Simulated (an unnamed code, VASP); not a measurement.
**LiCl in VASP and in the unnamed code**

```
CELL_PARAMETERS angstrom
0.00000 2.48207 2.48207
2.48207 0.00000 2.48207
2.48207 2.48207 0.00000
ATOMIC_POSITIONS crystal
Li 0.00000 0.00000 0.00000
Cl 0.50000 0.50000 0.50000
```

Alike in both runs: task relaxation of cell and atoms; functional LDA; k mesh 8 × 8 × 8; no spin polarisation.

|  | VASP | unnamed code |
| --- | --- | --- |
| version | VASP 6.6.1 | unnamed code |
| potentials or method | VASP PAW LDA potentials, release 64 (Li_sv, Cl) | scalar-relativistic, plane waves, PAW |
| plane-wave cutoff (eV) | 750 | 420 |
| occupations | gaussian, width 0.01 eV | fixed |
| valence electrons in the cell | 10 | 10 |

```csv
,VASP,unnamed code,unnamed code less VASP
"gap on the k mesh at the Fermi level, each at its own relaxed structure (eV)",6.52,6.49,-0.027
relaxed volume (Å³/atom),15.27,15.29,+0.025
relaxed length of the cell vector where the two differ most in proportion (Å),3.508,3.510,+0.0019
```

LDA's correlation is that of Perdew and Zunger in VASP and of Perdew and Wang (1992) in the unnamed code.

Cost of the runs:

- unnamed code: 1.3 s of wall time on 1 thread of an Arm Neoverse V2, started by `dft run input.yaml --threads 1 --pin off --max-ram 1228MiB --backend cpu --events-out ev --progress --plain --runs-dir out`.

Each run was timed once on a host shared with other jobs, which can slow it. The unnamed code's time covers its whole relaxation, of 2 steps. The unnamed code was a development build.
